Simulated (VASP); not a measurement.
# LiCl (P1) in VASP: single point with r2SCAN

Aim: the single point of LiCl with r2SCAN.

Program: VASP 6.6.1. These are calculated values, not measurements. Logs are shortened: lines on timing, memory, paths and dates and some standing lists are left out, and cuts for length are marked.

## (1) The cell of the first run

The typed cell holds 16 atoms: a = 7.788 Å, b = 7.788 Å, c = 6.224 Å, α = 90.00°, β = 90.00°, γ = 120.00°.

## (2) Single point, r2SCAN

POSCAR reads:

```
LiCl
1.0
    7.7883681837      0.0000000001      0.0000000000
   -3.8941840919      6.7449247011      0.0000000000
    0.0000000000      0.0000000000      6.2244574578
Li Cl
8 8
Direct
    0.1599295740      0.3509742666     -0.0127493843
    0.3131357784      0.1592730901      0.4876624221
    0.1576954417      0.8485541727     -0.0076183347
    0.3258387070      0.6760822696      0.5011050395
    0.6744934878      0.3411044751     -0.0030164878
    0.8456193002      0.1614049153      0.5062995484
    0.6769976593      0.8267511124      0.0091002309
    0.8324837291      0.6672221262      0.4847787973
    0.1660983464      0.3297563870      0.3820567521
    0.3326289936      0.1683734141      0.8854635183
    0.1595734676      0.8272061212      0.3759355761
    0.3260327455      0.6693856789      0.8785893449
    0.6646584244      0.3291381444      0.3741595176
    0.8423836173      0.1698285823      0.8828379079
    0.6722591001      0.8340027872      0.3689947302
    0.8390681144      0.6661681485      0.8788235821
```

INCAR.step1 reads:

```
  PREC = Accurate
  ENCUT = 520
  ISMEAR = -1
  SIGMA = 0.026
  LREAL = Auto
  LASPH = True
  NELM = 80
  NBANDS = 54
  GGA = PE
  ALGO = Normal
  EDIFF = 1E-4
  LWAVE = True
  LCHARG = False
```

INCAR.step2 reads:

```
  PREC = Accurate
  ENCUT = 520
  EDIFF = 1E-6
  ISMEAR = -1
  SIGMA = 0.026
  LREAL = Auto
  LASPH = True
  NELM = 80
  ALGO = Normal
  ISIF = 2
  LWAVE = False
  LCHARG = True
  METAGGA = R2SCAN
  LMIXTAU = True
  LELF = True
  LVHAR = True
  NBANDS = 54
  ISTART = 1
```

KPOINTS reads:

```
regular mesh
0
Gamma
  3 3 2
```

Potentials or basis: VASP PAW PBE potentials, release 64 (Li_sv, Cl).

The run is started by

```bash
> cat potpaw_PBE.64/Li_sv/POTCAR potpaw_PBE.64/Cl/POTCAR > POTCAR
> cp INCAR.step1 INCAR
> mpirun -np 1 vasp_std > vasp.out
> cp INCAR.step2 INCAR
> mpirun -np 1 vasp_std > vasp.out
```

OUTCAR:

```text
PREC = Accurate
   ENCUT = 520
   EDIFF = 1E-6
   ISMEAR = -1
   LREAL = Auto
   LASPH = True
   NELM = 80
   ISIF = 2
   METAGGA = R2SCAN
   ISTART = 1

 ion  position               nearest neighbor table
   1  0.160  0.351  0.987-  14 2.25  12 2.25   9 2.47  10 2.48
   2  0.313  0.159  0.488-   9 2.24  11 2.35  13 2.47  10 2.48
   3  0.158  0.849  0.992-  10 2.26  16 2.27  11 2.39  12 2.45
   4  0.326  0.676  0.501-  11 2.28  12 2.35   9 2.45  15 2.48
   5  0.674  0.341  0.997-  16 2.31  13 2.35  14 2.40  10 2.41
   6  0.846  0.161  0.506-   9 2.30  14 2.35  15 2.37  13 2.49
[... 8 lines left out ...]
  15  0.672  0.834  0.369-   7 2.24   8 2.32   6 2.37   4 2.48
  16  0.839  0.666  0.879-   3 2.27   5 2.31   7 2.32   8 2.45

  LATTYP: Found a hexagonal cell.
 ALAT       =     7.7883681837
 C/A-ratio  =     0.7991991790

  Lattice vectors:

 A1 = (   7.7883681837,   0.0000000001,   0.0000000000)
 A2 = (  -3.8941840919,   6.7449247011,   0.0000000000)
 A3 = (   0.0000000000,   0.0000000000,   6.2244574578)

Analysis of symmetry for initial positions (statically):
=====================================================================
 Subroutine PRICEL returns:
 Original cell was already a primitive cell.

 Routine SETGRP: Setting up the symmetry group for a
 hexagonal supercell.

 Subroutine GETGRP returns: Found  1 space group operations
 (whereof  1 operations were pure point group operations)
 out of a pool of 24 trial point group operations.

The static configuration has the point symmetry C_1 .

Analysis of symmetry for dynamics (positions and initial velocities):
=====================================================================
 Subroutine PRICEL returns:
 Original cell was already a primitive cell.

 Routine SETGRP: Setting up the symmetry group for a
 hexagonal supercell.

 Subroutine GETGRP returns: Found  1 space group operations
 (whereof  1 operations were pure point group operations)
 out of a pool of 24 trial point group operations.

The dynamic configuration has the point symmetry C_1 .

 Subroutine INISYM returns: Found  1 space group operations
 (whereof  1 operations are pure point group operations),
 and found     1 'primitive' translations

----------------------------------------------------------------------------------------

                                     Primitive cell

  volume of cell :     326.9829

  direct lattice vectors                    reciprocal lattice vectors
     7.788368184  0.000000000  0.000000000     0.128396601  0.074129812  0.000000000
    -3.894184092  6.744924701  0.000000000    -0.000000000  0.148259624  0.000000000
     0.000000000  0.000000000  6.224457458     0.000000000  0.000000000  0.160656572

  length of vectors
     7.788368184  7.788368184  6.224457458     0.148259624  0.148259624  0.160656572

  position of ions in fractional coordinates (direct lattice)
     0.159929574  0.350974267  0.987250616
     0.313135778  0.159273090  0.487662422
     0.157695442  0.848554173  0.992381665
     0.325838707  0.676082270  0.501105039
     0.674493488  0.341104475  0.996983512
     0.845619300  0.161404915  0.506299548
[... 8 lines left out ...]
     0.672259100  0.834002787  0.368994730
     0.839068114  0.666168148  0.878823582

  ion indices of the primitive-cell ions
   primitive index   ion index
                 1           1
                 2           2
                 3           3
                 4           4
                 5           5
                 6           6
[... 8 lines left out ...]
                15          15
                16          16

----------------------------------------------------------------------------------------

 KPOINTS: regular mesh

Automatic generation of k-mesh.
 Grid dimensions read from file:
 generate k-points for:    3    3    2

 Generating k-lattice:

  Cartesian coordinates                     Fractional coordinates (reciprocal lattice)
     0.042798867  0.024709937  0.000000000     0.333333333  0.000000000  0.000000000
    -0.000000000  0.049419875  0.000000000     0.000000000  0.333333333  0.000000000
     0.000000000  0.000000000  0.080328286     0.000000000  0.000000000  0.500000000

  Length of vectors
     0.049419875  0.049419875  0.080328286

  Shift w.r.t. Gamma in fractional coordinates (k-lattice)
     0.000000000  0.000000000  0.000000000

 Subroutine IBZKPT returns following result:
 ===========================================

 Found     10 irreducible k-points:

 Following reciprocal coordinates:
            Coordinates               Weight
  0.000000  0.000000  0.000000      1.000000
  0.333333  0.000000  0.000000      2.000000
 -0.000000  0.333333  0.000000      2.000000
 -0.333333  0.333333  0.000000      2.000000
  0.333333  0.333333  0.000000      2.000000
  0.000000  0.000000  0.500000      1.000000
  0.333333  0.000000  0.500000      2.000000
 -0.000000  0.333333  0.500000      2.000000
 -0.333333  0.333333  0.500000      2.000000
  0.333333  0.333333  0.500000      2.000000
   k-points           NKPTS =     10   k-points in BZ     NKDIM =     10   number of bands    NBANDS=     54
   number of dos      NEDOS =    301   number of ions     NIONS =     16
   total plane-waves  NPLWV = 172800
   dimension x,y,z NGX =    60 NGY =   60 NGZ =   48
   dimension x,y,z NGXF=   120 NGYF=  120 NGZF=   96
   ions per type =               8   8
   NGX,Y,Z   is equivalent  to a cutoff of  12.81, 12.81, 12.82 a.u.
   NGXF,Y,Z  is equivalent  to a cutoff of  25.61, 25.61, 25.64 a.u.
 SYSTEM =  unknown system
   PREC   = accura    normal or accurate (medium, high low for compatibility)
   ISTART =      1    job   : 0-new  1-cont  2-samecut
   ICHARG =      0    charge: 1-file 2-atom 10-const
   ISPIN  =      1    spin polarized calculation?
   LNONCOLLINEAR =      F non collinear calculations
   LSORBIT =      F    spin-orbit coupling
   LASPH  =      T    aspherical Exc in radial PAW
   ENCUT  =  520.0 eV  38.22 Ry    6.18 a.u.  14.48 14.48 11.57*2*pi/ulx,y,z
   NELM   =     80;   NELMIN=  2; NELMDL=  0     # of ELM steps
   EDIFF  = 0.1E-05   stopping-criterion for ELM
   LREAL  =      T    real-space projection
   EDIFFG = 0.1E-04   stopping-criterion for IOM
   NSW    =      0    number of steps for IOM
   IBRION =     -1    ionic relax: 0-MD 1-quasi-New 2-CG
   NFREE  =      0    steps in history (QN), initial steepest desc. (CG)
   ISIF   =      2    stress and relaxation
   ISYM   =      2    0-nonsym 1-usesym 2-fastsym
   POTIM  = 0.5000    time-step for ionic-motion
   TEBEG  =    0.0;   TEEND  =   0.0 temperature during run
   PSTRESS=    0.0 pullay stress
   NELECT =      80.0000    total number of electrons
   NUPDOWN=      -1.0000    fix difference up-down
   EMIN   =  10.00;   EMAX   =-10.00  energy-range for DOS
   EFERMI =   0.00;   METHOD = LEGACY
   ISMEAR =    -1;   SIGMA  =   0.03  broadening in eV -4-tet -1-fermi 0-gaus
   EFERMI_NEDOS =   21; number of points for ismear=-14 and -15
   IALGO  =     38    algorithm
   IMIX   =      4    mixing-type and parameters
     AMIX     =   0.40;   BMIX     =  1.00
     AMIX_MAG =   1.60;   BMIX_MAG =  1.00
  volume/ion in A,a.u.               =      20.44       137.91
  Fermi-wavevector in a.u.,A,eV,Ry     =   1.023913  1.934915 14.264323  1.048398
  Thomas-Fermi vector in A             =   2.157672
   LORBIT       =      0    0 simple, 1 ext, 2 COOP (PROOUT), +10 PAW based schemes
   METAGGA = R2SCAN    functional components
   LHFCALC =     F    Hartree Fock is set to
   AEXX    =    0.0000 exact exchange contribution
   IVDW    =     0    specifies the selected vdW correction
   LEPSILON=     F    determine dielectric tensor
   LRPA    =     F    only Hartree local field effects (RPA)
 non-spin polarized calculation
  energy-cutoff  :      520.00
  volume of cell :      326.98
 maximum number of plane-waves:      8825
 NGX is ok and might be reduce to    60

 number of electron      79.9999984 magnetization

 Free energy of the ion-electron system (eV)
  ---------------------------------------------------
  ext. energy  EPLUGINS =         0.00000000
  ---------------------------------------------------
  free energy    TOTEN  =      -100.45949636 eV

  energy without entropy =     -100.45949636  energy(sigma->0) =     -100.45949636

 E-fermi :  -0.8146     XC(G=0):  -8.1463

 val. band max:       -1.4610771426   @ k =   0.0000   0.0000   0.0000
 cond. band min:       5.2155549540   @ k =   0.0000   0.0000   0.0000
 fundamental gap:      6.6766320966
 Fermi energy:        -0.8145612576

 k-point     1 :       0.0000    0.0000    0.0000
  band No.  band energies     occupation
      1     -45.8292      2.00000
      2     -45.7840      2.00000
      3     -45.7236      2.00000
      4     -45.7085      2.00000
      5     -45.7058      2.00000
      6     -45.6453      2.00000
[... 44 lines left out ...]
     51       8.5101      0.00000
     52       9.2744      0.00000

 k-point     2 :       0.3333    0.0000    0.0000
  band No.  band energies     occupation
      1     -45.8292      2.00000
      2     -45.7840      2.00000
      3     -45.7236      2.00000
      4     -45.7085      2.00000
      5     -45.7058      2.00000
      6     -45.6453      2.00000
[... 44 lines left out ...]
     51       8.6198      0.00000
     52       9.0683      0.00000

 k-point     3 :      -0.0000    0.3333    0.0000
  band No.  band energies     occupation
      1     -45.8292      2.00000
      2     -45.7840      2.00000
      3     -45.7236      2.00000
      4     -45.7085      2.00000
      5     -45.7058      2.00000
      6     -45.6453      2.00000
[... 44 lines left out ...]
     51       8.5732      0.00000
     52       9.1019      0.00000
[... 276 lines left out ...]
 k-point     9 :      -0.3333    0.3333    0.5000
  band No.  band energies     occupation
      1     -45.8292      2.00000
      2     -45.7840      2.00000
      3     -45.7236      2.00000
      4     -45.7085      2.00000
      5     -45.7058      2.00000
      6     -45.6453      2.00000
[... 44 lines left out ...]
     51       8.9481      0.00000
     52       8.9812      0.00000

 k-point    10 :       0.3333    0.3333    0.5000
  band No.  band energies     occupation
      1     -45.8292      2.00000
      2     -45.7840      2.00000
      3     -45.7236      2.00000
      4     -45.7085      2.00000
      5     -45.7058      2.00000
      6     -45.6453      2.00000
[... 44 lines left out ...]
     51       8.8385      0.00000
     52       8.9050      0.00000
 [bands above 52 left out]

------------------------ aborting loop because EDIFF is reached ----------------------------------------

  FORCE on cell =-STRESS in cart. coord.  units (eV):
  Direction    XX          YY          ZZ          XY          YZ          ZX
  --------------------------------------------------------------------------------------
  -------------------------------------------------------------------------------------
  Total        0.1938634      0.4042609     -0.1814506      0.1208811     -0.4104752      0.3685039
  in kB        0.9499076      1.9808303     -0.8890864      0.5923027     -2.0112793      1.8056252
  external PRESSURE =       0.6805505 kB  Pullay stress =       0.0000000 kB

 VOLUME and BASIS-vectors are now :
 -----------------------------------------------------------------------------
  energy-cutoff  :      520.00
  volume of cell :      326.98
      direct lattice vectors                 reciprocal lattice vectors
     7.788368184  0.000000000  0.000000000     0.128396601  0.074129812  0.000000000
    -3.894184092  6.744924701  0.000000000    -0.000000000  0.148259624  0.000000000
     0.000000000  0.000000000  6.224457458     0.000000000  0.000000000  0.160656572

 POSITION                                       TOTAL-FORCE (eV/Angst)
 -----------------------------------------------------------------------------------
     -0.12117      2.36730      6.14510         0.354533     -0.173539      0.227196
      1.81858      1.07428      3.03543         0.462377      0.017611      0.181403
     -2.07624      5.72343      6.17704         0.337591     -0.157703      0.108425
     -0.09504      4.56012      3.11911         0.265149     -0.167628     -0.054487
      3.92488      2.30072      6.20568        -0.034268     -0.208464      0.047837
      5.95745      1.08866      3.15144        -0.326183      0.037245     -0.075856
[... 8 lines left out ...]
      1.98804      5.62529      2.29679        -0.193714     -0.028657      0.392622
      3.94079      4.49325      5.47020        -0.194523     -0.006129     -0.241488
 -----------------------------------------------------------------------------------
    total drift:                               -0.004872     -0.127338      0.059743

  FREE ENERGIE OF THE ION-ELECTRON SYSTEM (eV)
  ---------------------------------------------------
  free  energy   TOTEN  =      -100.4594963630 eV

  energy  without entropy=     -100.4594963630  energy(sigma->0) =     -100.45949636
```

Wall time 8.9 min (1 thread of Intel Xeon Platinum 8488C (Sapphire Rapids), shared host); peak memory 0.5 GiB.

What came out:

```yaml
Free_energy: -100.4595 eV
Largest_force: 0.497 eV/Å
Band_gap_on_the_k_mesh: 6.68 eV
```

Forces in eV/Å, atoms in the order of the input:
```
Li   0.355 -0.174  0.227
Li   0.462  0.018  0.181
Li   0.338 -0.158  0.108
Li   0.265 -0.168 -0.054
Li  -0.034 -0.208  0.048
Li  -0.326  0.037 -0.076
Li  -0.245  0.052 -0.338
Li  -0.021 -0.222  0.160
Cl  -0.157  0.349 -0.180
Cl  -0.071  0.297 -0.217
Cl  -0.063  0.153 -0.091
Cl   0.142  0.366 -0.010
Cl   0.021 -0.049  0.166
Cl  -0.277 -0.258 -0.074
Cl  -0.194 -0.029  0.393
Cl  -0.195 -0.006 -0.241
```

Caveat: the k points lie up to 0.50 Å⁻¹ apart; the cutoff is under 1.25 times the usual one of these potentials, so pressure, stress and relaxed cells hold a basis-set (Pulay) error; the atoms stand as in a frame of molecular dynamics; the structure was generated, so it needn't be the stable form of LiCl; the PAW data sets were made with another functional, which shifts forces and pressure a little.
